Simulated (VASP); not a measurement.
Wanted: the native input for a VASP 6.6.1 run.

```yaml
Task: single point
Functional: PBE
Potentials_or_basis: VASP PAW PBE potentials, release 64 (Sn_d, Co)
Cutoff: 520 eV
k_mesh: 10 × 10 × 10
Occupations: gaussian, width 0.1 eV
Spin: collinear spin, ferromagnetic start
Starting_moments: "[0.0, 0.0, 0.0, 1.44] μB"
Dipole_correction: no
Further_INCAR_settings: ALGO = Fast; EDIFF = 1e-06; NBANDS = 38
```

The structure of CoSn3 lies in POSCAR:

```
CoSn3
1.0
    0.0000000000      3.5491965900      3.5491965900
    3.5491965900      0.0000000000      3.5491965900
    3.5491965900      3.5491965900      0.0000000000
Sn Co
3 1
Direct
    0.2500000000      0.2500000000      0.2500000000
    0.7500000000      0.7500000000      0.7500000000
    0.5000000000      0.5000000000      0.5000000000
    0.0000000000      0.0000000000      0.0000000000
```

One way to write it, as run:

INCAR

```
PREC = Accurate ; ENCUT = 520
EDIFF = 1E-6 ; ISMEAR = 0
SIGMA = 0.1 ; LREAL = F
LASPH = T ; NELM = 150
ALGO = Fast ; ISIF = 2
LWAVE = F ; LCHARG = F
ISPIN = 2 ; MAGMOM = 0 0 0 1.44
LORBIT = 11 ; LMAXMIX = 4
GGA = PE ; NBANDS = 38
```

KPOINTS

```
Automatic mesh
0
Gamma
  10 10 10
```

Potentials or basis: VASP PAW PBE potentials, release 64 (Sn_d, Co).

Run with:

```bash
$ cat potpaw_PBE.64/Sn_d/POTCAR potpaw_PBE.64/Co/POTCAR > POTCAR
$ mpirun -np 1 vasp_std > vasp.out
```

Results of the run:

```json
{"Pressure": "-0.1 GPa", "Net moment": "0.95 μB per cell", "Site moments": "Sn -0.04, -0.00 (each value once); Co +1.21 μB", "Valence electrons inside the program's atomic spheres": "Sn 12.21, 12.26 (each value once); Co 7.85"}
```

Run time: 7.4 min on 1 thread of Intel(R) Xeon(R) Processor (Emerald Rapids) (shared host), peak memory 0.44 GiB.
